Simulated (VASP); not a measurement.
The system is ScGa5S.

```
Sc Ga S
1.0
    -2.89949    3.54403    3.80330
     2.89949   -3.54403    3.80330
     2.89949    3.54403   -3.80330
Sc Ga S
1 5 1
Direct
  0.00000 0.50000 0.50000
  0.77172 0.77172 0.00000
  0.22828 0.22828 0.00000
  0.28623 0.50000 0.78623
  0.71377 0.50000 0.21377
  0.00000 0.00000 0.00000
  0.50000 0.00000 0.50000
```

The cell was generated, and may not be a known phase.

- Program: VASP 6.6.1
- Task: relaxation of cell and atoms
- Functional: PBE
- Potentials or basis: VASP PAW PBE potentials, release 64 (Sc_sv, Ga_d, S)
- Cutoff: 600 eV
- k mesh: 4 × 4 × 4
- Occupations: gaussian, width 0.2 eV
- Spin: no spin polarisation

At the start: pressure 33.3 GPa; volume 22.33 Å³/atom.

How do energy, volume and symmetry change on relaxing?

Over 15 steps the energy falls by 1859.2 meV/atom and the volume is 27.94 Å³/atom (+25.1 %); space group Immm (No. 71, to 0.1 Å) before and after.

Step by step:
```tsv
step	energy change (eV)	largest force (eV/Å)	pressure (GPa)	volume (Å³)
1	0.0000	20.7200	33.29	156.33
2	-5.8995	9.9259	6.94	273.59
3	-7.6172	7.8058	5.17	258.56
4	-8.6288	6.6483	4.13	247.82
5	-11.1556	3.9189	3.25	200.15
6	-11.1997	2.4667	5.72	182.19
7	-11.2514	3.6196	3.83	193.34
8	-11.2881	3.2590	4.39	188.84
9	-12.7327	0.7448	-1.69	209.46
10	-12.7762	0.3103	-2.57	215.72
11	-12.7770	0.3883	-2.42	214.47
12	-12.9656	0.3089	-1.12	203.26
13	-13.0086	0.2195	0.01	196.03
14	-13.0088	0.2119	0.09	195.55
15	-13.0142	0.0630	0.05	195.57
```

Final structure:
```
Sc Ga S
1.0
    -2.58705    4.28040    4.41517
     2.58705   -4.28040    4.41517
     2.58705    4.28040   -4.41517
Sc Ga S
1 5 1
Cartesian
  2.5871 0.0000 0.0000
  0.0000 0.0000 6.4292
  0.0000 0.0000 2.4012
  2.5871 2.7538 0.0000
  0.0000 1.5266 4.4152
  0.0000 0.0000 0.0000
  0.0000 4.2804 0.0000
```

Caveat: the volume moved by over 15 % at a fixed basis, so the end points are rough; the relaxation stopped at a loose force limit of 0.08 eV/Å, so its end isn't a converged minimum.

Timing: the PBE cell relaxation behind this (7 atoms in its input) needed 31 min of wall time on one MPI rank of Intel Xeon 6975P-C (Granite Rapids). The command was `mpirun -np 1 vasp_std > vasp.out`. The host was shared, so the time is rough.
